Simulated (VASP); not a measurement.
# GaBPN (an interface model): relaxation of the atoms with PBE+D3(BJ)

The system is GaBPN (an interface model).

```
Ga N B P
1.0
     3.20564    0.00000    0.00000
    -1.60282    2.77617    0.00000
     0.00000    0.00000   18.20000
Ga N B P
1 1 1 1
Direct
  0.33333 0.66667 0.41209
  0.66667 0.33333 0.41209
  0.00000 0.00000 0.58791
  0.66667 0.33333 0.58791
```

```
Program                             : VASP 6.6.1
Task                                : relaxation of the atoms
Functional                          : PBE
Dispersion                          : D3(BJ)
Potentials or basis                 : VASP PAW PBE potentials, release 64 (Ga_d, N, B, P)
Cutoff                              : 520 eV
k mesh                              : 12 × 12 × 1
Occupations                         : gaussian, width 0.04 eV
Spin                                : no spin polarisation
Dipole correction                   : yes
Further INCAR settings              : ALGO = Normal; EDIFF = 1e-07; NELMDL = -8; IBRION = 2; EDIFFG = -0.006; NSW = 90
Atoms held along some axes (from 0) : atom 0 along a and b; atom 2 along a and b
```

| Property | Result |
| --- | --- |
| Energy gained by relaxing | 19.9 meV/atom |
| Ionic steps | 16 |
| Band gap on the k mesh | 0.65 eV |
| Dispersion energy per atom | -0.150 eV |

Step by step:
```csv
step,energy change (eV),largest force on free atoms (eV/Å),pressure (GPa)
1,0.0000,0.2536,0.10
2,-0.0069,0.2168,0.08
3,-0.0242,0.1794,0.02
4,-0.0452,0.2759,-0.08
5,-0.0424,0.4954,-0.25
6,-0.0504,0.3758,-0.16
7,-0.0601,0.2946,-0.16
8,-0.0764,0.0574,-0.17
9,-0.0780,0.0616,-0.18
10,-0.0780,0.0697,-0.18
11,-0.0785,0.0543,-0.18
12,-0.0793,0.0298,-0.19
13,-0.0794,0.0342,-0.20
14,-0.0796,0.0153,-0.20
15,-0.0796,0.0134,-0.20
16,-0.0797,0.0046,-0.20
```

Final structure:
```
Ga N B P
1.0
     3.20564    0.00000    0.00000
    -1.60282    2.77617    0.00000
     0.00000    0.00000   18.20000
Ga N B P
1 1 1 1
Cartesian
  0.0000 1.8508 7.2375
  1.6028 0.9254 7.2268
  0.0000 0.0000 10.9706
  1.6028 0.9254 10.9651
```

Levels at points of the mesh, in eV from the valence-band top:
```csv
k point,band 9,band 10,band 11,band 12,band 13,band 14,band 15,band 16,band 17
"(0.00, 0.00, 0.00)",-2.86,-1.86,-1.86,-0.75,-0.75,1.81,4.03,4.45,4.45
"(0.50, 0.00, 0.00)",-6.56,-3.86,-2.55,-1.45,-0.68,1.18,2.63,4.41,4.81
```

Wall time 15 min on 1 thread of Oxide Virtual Turin-like Processor, with other jobs on the host, peak memory 0.29 GiB.

Caveat: semilocal functionals underestimate gaps, and a narrow one can read as zero.
